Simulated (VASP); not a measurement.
Crystal: Al3B2N.

```
Al B N
1.0
     5.15334    0.00000    0.00000
    -2.57667    4.46292    0.00000
     0.00000    0.00000    2.96820
Al B N
3 2 1
Direct
  0.50000 0.00000 0.50000
  0.50000 0.50000 0.50000
  0.00000 0.50000 0.50000
  0.33333 0.66667 0.00000
  0.66667 0.33333 0.00000
  0.00000 0.00000 0.00000
```

The cell was generated, and may not be a known phase.

Base run:

```yaml
Program: VASP 6.6.1
Functional: PBE
Potentials_or_basis: VASP PAW PBE potentials, release 64 (Al, B, N)
Cutoff: 600 eV
k_mesh: 6 × 6 × 6
Occupations: gaussian, width 0.1 eV
Spin: collinear spin, ferromagnetic start
Starting_moments: "[0.0, 0.0, 0.0, 0.0, 0.0, 1.0] μB"
```

Its results: pressure 18.8 GPa.

Task: The run is repeated on the same cell with these changes: spin from collinear spin, ferromagnetic start to no spin polarisation; further incar settings from ALGO = Normal; EDIFF = 1e-06; NBANDS = 23 to ALGO = Normal; EDIFF = 1e-06; NBANDS = 19. What comes out?

Result: Pressure 17.3 GPa.

Caveats: the cell stands under pressure.

Timing: of two timed runs behind this (PBE single point; inputs of 6 atoms), the shorter took 51 s of wall time and the longer 1.9 min, on one MPI rank of AMD EPYC (Zen 3). Launch command: `mpirun -np 1 vasp_std > vasp.out`. The hosts were shared with other jobs.
